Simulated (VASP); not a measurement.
Set up this calculation in VASP 6.6.1, as the native input.

```yaml
Task: single point
Functional: PBE
Potentials_or_basis: VASP PAW PBE potentials, release 64 (Eu)
Cutoff: 520 eV
k_mesh: 7 × 7 × 7
Occupations: fermi-dirac, width 0.05 eV
Spin: collinear spin, ferromagnetic start
Starting_moments: "[7.0] μB"
Dipole_correction: no
Further_INCAR_settings: ALGO = Normal; EDIFF = 1e-07; NBANDS = 18
```

The structure of Eu lies in POSCAR:

```
Eu
1.0
   -2.2108800000      2.2108800000      2.3030000000
    2.2108800000     -2.2108800000      2.3030000000
    2.2108800000      2.2108800000     -2.3030000000
Eu
1
Direct
    0.0000000000      0.0000000000      0.0000000000
```

These files were run (other wordings do the same):

INCAR

```
SYSTEM = Eu
PREC = Accurate ; ENCUT = 520
EDIFF = 1E-7 ; ISMEAR = -1
SIGMA = 0.05 ; LREAL = .FALSE.
LASPH = .TRUE. ; NELM = 150
ALGO = Normal ; ISIF = 2
LWAVE = .FALSE. ; LCHARG = .FALSE.
ISPIN = 2 ; MAGMOM = 7
LORBIT = 11 ; LMAXMIX = 6
GGA = PE ; NBANDS = 18
```

KPOINTS

```
Automatic mesh
0
G
  7 7 7
  0 0 0
```

Potentials or basis: VASP PAW PBE potentials, release 64 (Eu).

The run is started by

```bash
$ cat potpaw_PBE.64/Eu/POTCAR > POTCAR
$ mpirun -np 1 vasp_std > vasp.out
```

It gave:

| Item | Value |
| --- | --- |
| Pressure | -1.0 GPa |
| Net moment | 7.39 μB per cell |
| Site moments | Eu +6.70 μB |
| Valence electrons inside the program's atomic spheres | Eu 14.73 |

Run time: 81 s on 1 thread of Intel(R) Xeon(R) Platinum 8488C (Sapphire Rapids) (shared host), peak memory 0.23 GiB.
